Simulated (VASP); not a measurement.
# Te (Fd-3m) in VASP: single point with PBE

Aim: the single point of Te with PBE.

Everything below comes from runs of VASP 6.6.1. Logs are shortened: lines on timing, memory, paths and dates and some standing lists are left out, and cuts for length are marked.

**1. The cell of the first run**

It takes space group Fd-3m (No. 227, cubic). The conventional cell has a = 6.989 Å, b = 6.989 Å, c = 6.989 Å, α = 90.00°, β = 90.00°, γ = 90.00°. Te (site symmetry -43m) has 4 Te at 3.03 Å within 4.0 Å.

This isn't the form of Te at room conditions, which is trigonal, of chains.

**2. Single point, PBE (42.67 Å³/atom)**

INCAR reads:

```
PREC = Accurate ; ENCUT = 500
EDIFF = 1E-6 ; ISMEAR = -1
SIGMA = 0.1 ; LREAL = False
LASPH = True ; NELM = 120
ALGO = Normal ; ISIF = 2
LWAVE = False ; LCHARG = False
GGA = PE ; NBANDS = 13
GGA_COMPAT = False
```

KPOINTS reads:

```
Automatic mesh
0
Gamma
  10 10 10
```

POSCAR reads:

```
Te
1.0
    0.0000000000      3.4944342433      3.4944342433
    3.4944342433      0.0000000000      3.4944342433
    3.4944342433      3.4944342433      0.0000000000
Te
2
Direct
   -0.1250000000     -0.1250000000     -0.1250000000
    0.1250000000      0.1250000000      0.1250000000
```

Potentials or basis: VASP PAW PBE potentials, release 64 (Te).

The run is started by

```
> cat potpaw_PBE.64/Te/POTCAR > POTCAR
> mpirun -np 1 vasp_std > vasp.out
```

OUTCAR:

```text
PREC = Accurate
   ENCUT = 500
   EDIFF = 1E-6
   ISMEAR = -1
   LREAL = False
   LASPH = True
   NELM = 120
   ISIF = 2
   GGA = PE

 ion  position               nearest neighbor table
   1  0.875  0.875  0.875-   2 3.03   2 3.03   2 3.03   2 3.03
   2  0.125  0.125  0.125-   1 3.03   1 3.03   1 3.03   1 3.03

  LATTYP: Found a face centered cubic cell.
 ALAT       =     6.9888684866

  Lattice vectors:

 A1 = (   0.0000000000,   3.4944342433,   3.4944342433)
 A2 = (   3.4944342433,   0.0000000000,   3.4944342433)
 A3 = (   3.4944342433,   3.4944342433,   0.0000000000)

Analysis of symmetry for initial positions (statically):
=====================================================================
 Subroutine PRICEL returns:
 Original cell was already a primitive cell.

 Routine SETGRP: Setting up the symmetry group for a
 face centered cubic supercell.

 Subroutine GETGRP returns: Found 48 space group operations
 (whereof 12 operations were pure point group operations)
 out of a pool of 48 trial point group operations.

The static configuration has the point symmetry D_3d.
 The point group associated with its full space group is O_h .

Analysis of symmetry for dynamics (positions and initial velocities):
=====================================================================
 Subroutine PRICEL returns:
 Original cell was already a primitive cell.

 Routine SETGRP: Setting up the symmetry group for a
 face centered cubic supercell.

 Subroutine GETGRP returns: Found 48 space group operations
 (whereof 12 operations were pure point group operations)
 out of a pool of 48 trial point group operations.

The dynamic configuration has the point symmetry D_3d.
 The point group associated with its full space group is O_h .

 Subroutine INISYM returns: Found 48 space group operations
 (whereof 12 operations are pure point group operations),
 and found     1 'primitive' translations

----------------------------------------------------------------------------------------

                                     Primitive cell

  volume of cell :      85.3416

  direct lattice vectors                    reciprocal lattice vectors
     0.000000000  3.494434243  3.494434243    -0.143084678  0.143084678  0.143084678
     3.494434243  0.000000000  3.494434243     0.143084678 -0.143084678  0.143084678
     3.494434243  3.494434243  0.000000000     0.143084678  0.143084678 -0.143084678

  length of vectors
     4.941876300  4.941876300  4.941876300     0.247829933  0.247829933  0.247829933

  position of ions in fractional coordinates (direct lattice)
     0.875000000  0.875000000  0.875000000
     0.125000000  0.125000000  0.125000000

  ion indices of the primitive-cell ions
   primitive index   ion index
                 1           1
                 2           2

----------------------------------------------------------------------------------------

 KPOINTS: Automatic mesh

Automatic generation of k-mesh.
 Grid dimensions read from file:
 generate k-points for:   10   10   10

 Generating k-lattice:

  Cartesian coordinates                     Fractional coordinates (reciprocal lattice)
    -0.014308468  0.014308468  0.014308468     0.100000000  0.000000000  0.000000000
     0.014308468 -0.014308468  0.014308468     0.000000000  0.100000000  0.000000000
     0.014308468  0.014308468 -0.014308468     0.000000000  0.000000000  0.100000000

  Length of vectors
     0.024782993  0.024782993  0.024782993

  Shift w.r.t. Gamma in fractional coordinates (k-lattice)
     0.000000000  0.000000000  0.000000000

 Subroutine IBZKPT returns following result:
 ===========================================

 Found     47 irreducible k-points:

 Following reciprocal coordinates:
            Coordinates               Weight
  0.000000  0.000000  0.000000      1.000000
  0.100000  0.000000  0.000000      8.000000
  0.200000  0.000000  0.000000      8.000000
  0.300000  0.000000  0.000000      8.000000
  0.400000  0.000000  0.000000      8.000000
  0.500000  0.000000  0.000000      4.000000
[... 16 lines left out ...]
  0.300000  0.300000  0.000000      6.000000
  0.400000  0.300000  0.000000     24.000000
 [... further k-points ...]
   k-points           NKPTS =     47   k-points in BZ     NKDIM =     47   number of bands    NBANDS=     13
   number of dos      NEDOS =    301   number of ions     NIONS =      2
   total plane-waves  NPLWV =  46656
   dimension x,y,z NGX =    36 NGY =   36 NGZ =   36
   dimension x,y,z NGXF=    72 NGYF=   72 NGZF=   72
   ions per type =               2
   NGX,Y,Z   is equivalent  to a cutoff of  12.11, 12.11, 12.11 a.u.
   NGXF,Y,Z  is equivalent  to a cutoff of  24.22, 24.22, 24.22 a.u.
 SYSTEM =  unknown system
   PREC   = accura    normal or accurate (medium, high low for compatibility)
   ISTART =      0    job   : 0-new  1-cont  2-samecut
   ICHARG =      2    charge: 1-file 2-atom 10-const
   ISPIN  =      1    spin polarized calculation?
   LNONCOLLINEAR =      F non collinear calculations
   LSORBIT =      F    spin-orbit coupling
   LASPH  =      T    aspherical Exc in radial PAW
   ENCUT  =  500.0 eV  36.75 Ry    6.06 a.u.   9.01  9.01  9.01*2*pi/ulx,y,z
   NELM   =    120;   NELMIN=  2; NELMDL= -5     # of ELM steps
   EDIFF  = 0.1E-05   stopping-criterion for ELM
   LREAL  =      F    real-space projection
   EDIFFG = 0.1E-04   stopping-criterion for IOM
   NSW    =      0    number of steps for IOM
   IBRION =     -1    ionic relax: 0-MD 1-quasi-New 2-CG
   NFREE  =      0    steps in history (QN), initial steepest desc. (CG)
   ISIF   =      2    stress and relaxation
   ISYM   =      2    0-nonsym 1-usesym 2-fastsym
   POTIM  = 0.5000    time-step for ionic-motion
   TEBEG  =    0.0;   TEEND  =   0.0 temperature during run
   PSTRESS=    0.0 pullay stress
   NELECT =      12.0000    total number of electrons
   NUPDOWN=      -1.0000    fix difference up-down
   EMIN   =  10.00;   EMAX   =-10.00  energy-range for DOS
   EFERMI =   0.00;   METHOD = LEGACY
   ISMEAR =    -1;   SIGMA  =   0.10  broadening in eV -4-tet -1-fermi 0-gaus
   EFERMI_NEDOS =   21; number of points for ismear=-14 and -15
   IALGO  =     38    algorithm
   IMIX   =      4    mixing-type and parameters
     AMIX     =   0.40;   BMIX     =  1.00
     AMIX_MAG =   1.60;   BMIX_MAG =  1.00
  volume/ion in A,a.u.               =      42.67       287.96
  Fermi-wavevector in a.u.,A,eV,Ry     =   0.851298  1.608720  9.860259  0.724709
  Thomas-Fermi vector in A             =   1.967409
   LORBIT       =      0    0 simple, 1 ext, 2 COOP (PROOUT), +10 PAW based schemes
   GGA     = PE    functional components
   LHFCALC =     F    Hartree Fock is set to
   AEXX    =    0.0000 exact exchange contribution
   IVDW    =     0    specifies the selected vdW correction
   LEPSILON=     F    determine dielectric tensor
   LRPA    =     F    only Hartree local field effects (RPA)
 non-spin polarized calculation
  energy-cutoff  :      500.00
  volume of cell :       85.34
 maximum number of plane-waves:      2200
   NGX = 17   NGY = 17   NGZ = 17

 number of electron      11.9999999 magnetization

 Free energy of the ion-electron system (eV)
  ---------------------------------------------------
  ext. energy  EPLUGINS =         0.00000000
  ---------------------------------------------------
  free energy    TOTEN  =        -5.42566263 eV

  energy without entropy =       -5.36164213  energy(sigma->0) =       -5.39365238

 E-fermi :   4.0341     XC(G=0):  -7.8849

 val. band max:        4.0276084389   @ k =  -0.2000   0.2000   0.0000
 cond. band min:       4.0472032508   @ k =  -0.4000   0.2000   0.1000
 fundamental gap:      0.0195948119
 Fermi energy:         4.0340591129

 k-point     1 :       0.0000    0.0000    0.0000
  band No.  band energies     occupation
      1      -9.3569      2.00000
      2      -4.4452      2.00000
      3       0.8226      2.00000
      4       0.8226      2.00000
      5       0.8226      2.00000
      6       3.2615      1.99912
      7       3.2615      1.99912
      8       3.2615      1.99912
      9       7.6615      0.00000
     10       9.9141      0.00000
     11       9.9141      0.00000
     12      11.4504      0.00000
     13      11.4504      0.00000

 k-point     2 :       0.1000    0.0000    0.0000
  band No.  band energies     occupation
      1      -9.2972      2.00000
      2      -4.6226      2.00000
      3       0.7383      2.00000
      4       0.7383      2.00000
      5       0.8105      2.00000
      6       3.3900      1.99681
      7       3.3900      1.99681
      8       3.4002      1.99647
      9       7.9419      0.00000
     10       9.6803      0.00000
     11       9.6803      0.00000
     12      11.2302      0.00000
     13      11.9495      0.00000

 k-point     3 :       0.2000    0.0000    0.0000
  band No.  band energies     occupation
      1      -9.1250      2.00000
      2      -5.0753      2.00000
      3       0.5494      2.00000
      4       0.5494      2.00000
      5       0.7257      2.00000
      6       3.6876      1.93935
      7       3.6876      1.93935
      8       3.8693      1.67703
      9       8.5815      0.00000
     10       9.4325      0.00000
     11       9.4325      0.00000
     12      10.9619      0.00000
     13      12.9860      0.00000
[... 305 lines left out ...]
 k-point    23 :       0.3000    0.3000    0.0000
  band No.  band energies     occupation
      1      -8.6523      2.00000
      2      -6.0023      2.00000
      3      -0.1804      2.00000
      4      -0.1804      2.00000
      5       2.0158      2.00000
      6       2.5364      2.00000
      7       5.1459      0.00003
      8       5.1459      0.00003
      9       8.0597      0.00000
     10      10.0578      0.00000
     11      10.8615      0.00000
     12      12.9980      0.00000
     13      12.9980      0.00000

 k-point    24 :       0.4000    0.3000    0.0000
  band No.  band energies     occupation
      1      -8.3853      2.00000
      2      -6.4196      2.00000
      3      -0.4121      2.00000
      4      -0.2971      2.00000
      5       2.1430      2.00000
      6       2.6490      2.00000
      7       5.4578      0.00000
      8       5.4818      0.00000
      9       8.2944      0.00000
     10      10.0765      0.00000
     11      11.1547      0.00000
     12      12.3114      0.00000
     13      12.6193      0.00000

 [... further k-points ...]

------------------------ aborting loop because EDIFF is reached ----------------------------------------

  FORCE on cell =-STRESS in cart. coord.  units (eV):
  Direction    XX          YY          ZZ          XY          YZ          ZX
  --------------------------------------------------------------------------------------
  -------------------------------------------------------------------------------------
  Total        1.4106290      1.4106290      1.4106290     -0.0000000     -0.0000000      0.0000000
  in kB       26.4827314     26.4827314     26.4827314     -0.0000000     -0.0000000      0.0000000
  external PRESSURE =      26.4827314 kB  Pullay stress =       0.0000000 kB

 VOLUME and BASIS-vectors are now :
 -----------------------------------------------------------------------------
  energy-cutoff  :      500.00
  volume of cell :       85.34
      direct lattice vectors                 reciprocal lattice vectors
     0.000000000  3.494434243  3.494434243    -0.143084678  0.143084678  0.143084678
     3.494434243  0.000000000  3.494434243     0.143084678 -0.143084678  0.143084678
     3.494434243  3.494434243  0.000000000     0.143084678  0.143084678 -0.143084678

 POSITION                                       TOTAL-FORCE (eV/Angst)
 -----------------------------------------------------------------------------------
      6.11526      6.11526      6.11526         0.000000      0.000000      0.000000
      0.87361      0.87361      0.87361        -0.000000     -0.000000     -0.000000
 -----------------------------------------------------------------------------------
    total drift:                               -0.000000      0.000000      0.000000

  FREE ENERGIE OF THE ION-ELECTRON SYSTEM (eV)
  ---------------------------------------------------
  free  energy   TOTEN  =        -5.4256626293 eV

  energy  without entropy=       -5.3616421252  energy(sigma->0) =       -5.39365238
```

Run time: 50 s. Hardware: 1 thread of Intel Xeon (Emerald Rapids), shared host; peak memory 0.21 GiB.

What came out:

```
Free energy            : -5.4257 eV
Pressure               : 2.6 GPa
Band gap on the k mesh : zero (bands 6 and 7 overlap by 1.00 eV)
```

Caveat: spin-orbit coupling is left out, which moves the levels of the heavy elements.
